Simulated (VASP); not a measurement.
Here is a VASP 6.6.1 calculation.

File INCAR:

```
SYSTEM = BC63
PREC     = Accurate       ! precision mode
ENCUT    = 520            ! plane-wave cutoff, eV
EDIFF    = 1E-6           ! SCF threshold, eV
ISMEAR   = -1             ! smearing method
SIGMA    = 0.05           ! smearing width, eV
LREAL    = Auto         
LASPH    = .True.         ! aspherical terms in the spheres
NELM     = 120            ! most SCF steps
ALGO     = Normal         ! electronic algorithm
ISIF     = 2              ! what is computed and relaxed
LWAVE    = .False.        ! write WAVECAR
LCHARG   = .True.         ! write CHGCAR
GGA      = PS             ! functional
LELF     = .True.         ! ELF
LVHAR    = .True.       
NBANDS   = 166            ! bands
NELECT   = 256.0        
ISYM     = 0            
GGA_COMPAT= .False.
```

The input KPOINTS:

```
Automatic mesh
0
Gamma
  1 1 1
  0.25 0.25 0.25
```

File POSCAR:

```
BC63
1.0
    7.1076060000      0.0000000000      0.0000000000
    0.0000000000      7.1076060000      0.0000000000
    0.0000000000      0.0000000000      7.1076060000
C B
63 1
Direct
    0.0000000000      0.0000000000      0.0000000000
    0.0000000000      0.0000000000      0.5000000000
    0.0000000000      0.5000000000      0.0000000000
    0.0000000000      0.5000000000      0.5000000000
    0.5000000000      0.0000000000      0.0000000000
    0.5000000000      0.0000000000      0.5000000000
    0.5000000000      0.5000000000      0.0000000000
    0.1250000000      0.1250000000      0.1250000000
    0.1250000000      0.1250000000      0.6250000000
    0.1250000000      0.6250000000      0.1250000000
    0.1250000000      0.6250000000      0.6250000000
    0.6250000000      0.1250000000      0.1250000000
    0.6250000000      0.1250000000      0.6250000000
    0.6250000000      0.6250000000      0.1250000000
    0.6250000000      0.6250000000      0.6250000000
    0.2500000000      0.2500000000      0.0000000000
    0.2500000000      0.2500000000      0.5000000000
    0.2500000000      0.7500000000      0.0000000000
    0.2500000000      0.7500000000      0.5000000000
    0.7500000000      0.2500000000      0.0000000000
    0.7500000000      0.2500000000      0.5000000000
    0.7500000000      0.7500000000      0.0000000000
    0.7500000000      0.7500000000      0.5000000000
    0.3750000000      0.3750000000      0.1250000000
    0.3750000000      0.3750000000      0.6250000000
    0.3750000000      0.8750000000      0.1250000000
    0.3750000000      0.8750000000      0.6250000000
    0.8750000000      0.3750000000      0.1250000000
    0.8750000000      0.3750000000      0.6250000000
    0.8750000000      0.8750000000      0.1250000000
    0.8750000000      0.8750000000      0.6250000000
    0.2500000000      0.0000000000      0.2500000000
    0.2500000000      0.0000000000      0.7500000000
    0.2500000000      0.5000000000      0.2500000000
    0.2500000000      0.5000000000      0.7500000000
    0.7500000000      0.0000000000      0.2500000000
    0.7500000000      0.0000000000      0.7500000000
    0.7500000000      0.5000000000      0.2500000000
    0.7500000000      0.5000000000      0.7500000000
    0.3750000000      0.1250000000      0.3750000000
    0.3750000000      0.1250000000      0.8750000000
    0.3750000000      0.6250000000      0.3750000000
    0.3750000000      0.6250000000      0.8750000000
    0.8750000000      0.1250000000      0.3750000000
    0.8750000000      0.1250000000      0.8750000000
    0.8750000000      0.6250000000      0.3750000000
    0.8750000000      0.6250000000      0.8750000000
    0.0000000000      0.2500000000      0.2500000000
    0.0000000000      0.2500000000      0.7500000000
    0.0000000000      0.7500000000      0.2500000000
    0.0000000000      0.7500000000      0.7500000000
    0.5000000000      0.2500000000      0.2500000000
    0.5000000000      0.2500000000      0.7500000000
    0.5000000000      0.7500000000      0.2500000000
    0.5000000000      0.7500000000      0.7500000000
    0.1250000000      0.3750000000      0.3750000000
    0.1250000000      0.3750000000      0.8750000000
    0.1250000000      0.8750000000      0.3750000000
    0.1250000000      0.8750000000      0.8750000000
    0.6250000000      0.3750000000      0.3750000000
    0.6250000000      0.3750000000      0.8750000000
    0.6250000000      0.8750000000      0.3750000000
    0.6250000000      0.8750000000      0.8750000000
    0.5000000000      0.5000000000      0.5000000000
```

Potentials or basis: VASP PAW PBE potentials, release 64 (C, B).

The run is started by

```sh
$ cat potpaw_PBE.64/C/POTCAR potpaw_PBE.64/B/POTCAR > POTCAR
$ mpirun -np 1 vasp_std > vasp.out
```

Task: Estimate the largest force.

Result: 1.663 eV/Å.

Forces in eV/Å, atoms in the order of the input:
```
C    0.000  0.000  0.000
C    0.000  0.000  0.000
C    0.000  0.000  0.000
C    0.000  0.000  0.000
C    0.000  0.000  0.000
C    0.000  0.000  0.000
C    0.000  0.000  0.000
C    0.025  0.025  0.025
C   -0.070 -0.070 -0.188
C   -0.070 -0.188 -0.070
C    0.069  0.039  0.039
C   -0.188 -0.070 -0.070
C    0.039  0.069  0.039
C    0.039  0.039  0.069
C    0.960  0.960  0.960
C    0.033  0.033 -0.061
C   -0.005 -0.005  0.360
C    0.033 -0.033  0.061
C   -0.005  0.005 -0.360
C   -0.033  0.033  0.061
C    0.005 -0.005 -0.360
C   -0.033 -0.033 -0.061
C    0.005  0.005  0.360
C   -0.039 -0.039  0.069
C   -0.960 -0.960  0.960
C    0.188  0.070 -0.070
C   -0.039 -0.069  0.039
C    0.070  0.188 -0.070
C   -0.069 -0.039  0.039
C   -0.025 -0.025  0.025
C    0.070  0.070 -0.188
C    0.033 -0.061  0.033
C    0.033  0.061 -0.033
C   -0.005  0.360 -0.005
C   -0.005 -0.360  0.005
C   -0.033  0.061  0.033
C   -0.033 -0.061 -0.033
C    0.005 -0.360 -0.005
C    0.005  0.360  0.005
C   -0.039  0.069 -0.039
C    0.188 -0.070  0.070
C   -0.960  0.960 -0.960
C   -0.039  0.039 -0.069
C    0.070 -0.070  0.188
C   -0.025  0.025 -0.025
C   -0.069  0.039 -0.039
C    0.070 -0.188  0.070
C   -0.061  0.033  0.033
C    0.061  0.033 -0.033
C    0.061 -0.033  0.033
C   -0.061 -0.033 -0.033
C    0.360 -0.005 -0.005
C   -0.360 -0.005  0.005
C   -0.360  0.005 -0.005
C    0.360  0.005  0.005
C    0.069 -0.039 -0.039
C   -0.070  0.188  0.070
C   -0.070  0.070  0.188
C    0.025 -0.025 -0.025
C    0.960 -0.960 -0.960
C    0.039 -0.039 -0.069
C    0.039 -0.069 -0.039
C   -0.188  0.070  0.070
B    0.000  0.000  0.000
```

Caveat: the cell carries a net charge on a neutralising background, which shifts energy and pressure; the PAW data sets were made with another functional, which shifts forces and pressure a little.

The PBEsol single point behind this (64 atoms in its input) took 7.7 min (wall time) on one MPI rank of Intel Xeon 8481C. The host was shared with other jobs, which can slow a run.
